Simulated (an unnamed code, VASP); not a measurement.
# One calculation of ZnO, two programs

The input INCAR:

```
SYSTEM = ZnO
PREC = Accurate
ENCUT = 600
EDIFF = 1E-6
ISMEAR = 0
SIGMA = 0.1
LREAL = .FALSE.
LASPH = .TRUE.
NELM = 120
ALGO = Normal
ISIF = 2
LWAVE = .FALSE.
LCHARG = .FALSE.
GGA = CA
NBANDS = 46
GGA_COMPAT = .FALSE.
```

File KPOINTS:

```
regular mesh
0
G
  4 4 6
  0 0 0
```

POSCAR

```
ZnO
1.0
    5.5175700700      0.0000000000      0.0000000000
    0.0000000000      5.5175700700      0.0000000000
    0.0000000000      0.0000000000      3.2587787700
Zn O
4 4
Direct
    0.1819728400      0.1819728400      0.5000000000
    0.8180271600      0.8180271600      0.5000000000
    0.6819728400      0.3180271600      0.0000000000
    0.3180271600      0.6819728400      0.0000000000
    0.8172472300      0.1827527700      0.5000000000
    0.1827527700      0.8172472300      0.5000000000
    0.6827527700      0.6827527700      0.0000000000
    0.3172472300      0.3172472300      0.0000000000
```

Input for the unnamed code:

```yaml
crystal:
  lattice:
    - [5.51757007, 0.0, 0.0]
    - [0.0, 5.51757007, 0.0]
    - [0.0, 0.0, 3.25877877]
  atoms:
    - { symbol: Zn, position: [0.18197284, 0.18197284, 0.5] }
    - { symbol: Zn, position: [0.81802716, 0.81802716, 0.5] }
    - { symbol: Zn, position: [0.68197284, 0.31802716, 0.0] }
    - { symbol: Zn, position: [0.31802716, 0.68197284, 0.0] }
    - { symbol: O, position: [0.81724723, 0.18275277, 0.5] }
    - { symbol: O, position: [0.18275277, 0.81724723, 0.5] }
    - { symbol: O, position: [0.68275277, 0.68275277, 0.0] }
    - { symbol: O, position: [0.31724723, 0.31724723, 0.0] }
basis:
  ecutwfc: 520.0
kpoints:
  mp_grid: { grid: [4, 4, 6] }
hamiltonian:
  xc: lda
  pseudopotentials: { kind: paw, paw: { folder: soft_1 } }
scf:
  occupations: { method: gaussian, width: 0.1 }
output:
  forces: true
  stress: true
  eigenvalues: true
```

Alike in both runs: task single point; functional LDA; k mesh 4 × 4 × 6; occupations gaussian, width 0.1 eV; no spin polarisation.

|  | VASP | unnamed code |
| --- | --- | --- |
| version | VASP 6.6.1 | unnamed code |
| potentials or method | VASP PAW LDA potentials, release 64 (Zn, O) | scalar-relativistic, plane waves, PAW |
| plane-wave cutoff (eV) | 600 | 520 |
| valence electrons in the cell | 72 | 72 |

|  | VASP | unnamed code | unnamed code less VASP |
| --- | --- | --- | --- |
| gap on the k mesh at the Fermi level (eV) | 0.75 | 0.73 | -0.013 |
| least direct gap on the mesh (eV) | 0.75 | 0.73 | -0.013 |
| pressure (GPa) | -5.6 | -6.3 | -0.76 |
| traceless stress, the component that is largest in VASP (GPa) | -0.70 | -0.85 | -0.151 |
| rms of the force components (eV/Å) | 0.022 | 0.024 | +0.0019 |

The unnamed code warns that its potentials were made for another functional, while VASP's fit it. LDA's correlation is that of Perdew and Zunger in VASP and of Perdew and Wang (1992) in the unnamed code. Atom by atom the forces differ by 0.002 eV/Å (rms over components).

Time and hardware:

- unnamed code: 3.8 s of wall time on 4 threads of an Arm Neoverse V1, started by `dft run input.yaml --threads 4 --pin off --max-ram 8192MiB --backend cpu --events-out ev --progress --plain --runs-dir out`.

Each time is that of a single run on a host shared with other jobs, which can slow it. A time includes anything else that the run computed. The unnamed code was a development build. These times show the scale of the cost.
